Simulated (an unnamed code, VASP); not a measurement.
**Mo: VASP beside the unnamed code**

```xyz
1
Lattice="-1.6888 1.5710 1.5710 1.6888 -1.5710 1.5710 1.6888 1.5710 -1.5710" Properties=species:S:1:pos:R:3 pbc="T T T"
Mo    0.0000    0.0000    0.0000
```

Change from the starting cell: strain +0.0750 x Voigt [1, 0, 0, 0, 0, 0], atoms carried along.

Alike in both runs: task single point; functional PBEsol; k mesh 22 × 22 × 22; occupations gaussian, width 0.15 eV; no spin polarisation.

```csv
,VASP,unnamed code
version,VASP 6.6.1,unnamed code
potentials or method,"VASP PAW PBE potentials, release 64 (Mo_sv)","scalar-relativistic, plane waves, PAW"
plane-wave cutoff (eV),520,420
valence electrons in the cell,14,14
```

```tsv
	VASP	unnamed code	unnamed code less VASP
gap on the k mesh at the Fermi level (eV)	none	none	-
pressure (GPa)	-18.7	-19.1	-0.42
traceless stress, the component that is largest in VASP (GPa)	-11.57	-11.57	-0.008
```

VASP's potentials were made for PBE, not for PBEsol. A gap of «none» marks a metal or a gap that the smearing closes. With one functional, cell and mesh, what is left measures potentials, basis and numerics.

How long it took:

|  | VASP | unnamed code |
| --- | --- | --- |
| wall time | not given | 7 s |
| run on | 1 core | 1 thread |
| processor | AMD EPYC 9R45 (Zen 5) | Intel Xeon at 2.7 GHz |
| launch command | `mpirun -np 1 vasp_std > vasp.out` | `dft run input.yaml --threads 1 --pin off --max-ram 2560MiB --backend cpu --events-out ev --progress --plain --runs-dir out` |

Each time is that of a single run on a shared host, so it is rough. A time includes anything else that the run computed. The unnamed code was a development build.
